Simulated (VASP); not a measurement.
# As3S: relaxation of cell and atoms with r2SCAN

The system is As3S.

```xyz
4
Lattice="4.1917 0.0000 0.0000 0.0000 4.1917 0.0000 0.0000 0.0000 4.1917" Properties=species:S:1:pos:R:3 pbc="T T T"
As    0.0000    2.0959    2.0959
As    2.0959    0.0000    2.0959
As    2.0959    2.0959    0.0000
S     0.0000    0.0000    0.0000
```

```
Program                : VASP 6.6.1
Task                   : relaxation of cell and atoms
Functional             : r2SCAN
Potentials or basis    : VASP PAW PBE potentials, release 64 (As, S)
Cutoff                 : 600 eV
k mesh                 : 12 × 12 × 12
Occupations            : gaussian, width 0.1 eV
Spin                   : no spin polarisation
Dipole correction      : no
Further INCAR settings : ALGO = Normal; EDIFF = 1e-06; IBRION = 2; EDIFFG = -0.01; NSW = 100; ISIF = 3
```

```json
{
  "Relaxed volume": "18.33 Å³/atom",
  "Relaxed cell": "a = 4.186 Å, b = 4.186 Å, c = 4.186 Å, α = 90.00°, β = 90.00°, γ = 90.00°",
  "Space group after relaxing (to 0.1 Å)": "Pm-3m (No. 221)",
  "Energy gained by relaxing": "0.0 meV/atom",
  "Ionic steps": "2",
  "Pressure after relaxing": "0.1 GPa",
  "Band gap on the k mesh": "zero (an odd number of electrons rules out a gap without spin polarisation)"
}
```

Step by step:
| step | energy change (eV) | largest force (eV/Å) | pressure (GPa) | volume (Å³) |
| --- | --- | --- | --- | --- |
| 1 | 0.0000 | 0.0000 | -0.26 | 73.65 |
| 2 | -0.0002 | 0.0000 | 0.08 | 73.33 |

Final structure:
```
CELL_PARAMETERS angstrom
4.18572 0.00000 0.00000
0.00000 4.18572 0.00000
0.00000 0.00000 4.18572
ATOMIC_POSITIONS crystal
As 0.00000 0.50000 0.50000
As 0.50000 0.00000 0.50000
As 0.50000 0.50000 0.00000
S 0.00000 0.00000 0.00000
```

Levels at points of the mesh, in eV from the Fermi level:
```csv
k point,band 9,band 10,band 11,band 12,band 13,band 14
"(0.00, 0.00, 0.00)",-0.76,-0.76,0.82,0.82,0.82,5.26
"(0.50, 0.00, 0.00)",-2.67,-1.57,0.27,0.65,1.35,1.35
"(0.50, 0.50, 0.00)",-2.96,-1.74,-1.60,-1.60,2.47,2.47
"(0.50, 0.50, 0.50)",1.88,1.88,1.88,4.49,4.49,4.67
```

Wall time 11 min on 1 thread of Intel Xeon 8259CL (shared host), peak memory 0.3 GiB.

Caveat: the PAW data sets were made with another functional, which shifts forces and pressure a little; an odd number of electrons without spin polarisation forces a metal; a magnetic or distorted state may lie lower.
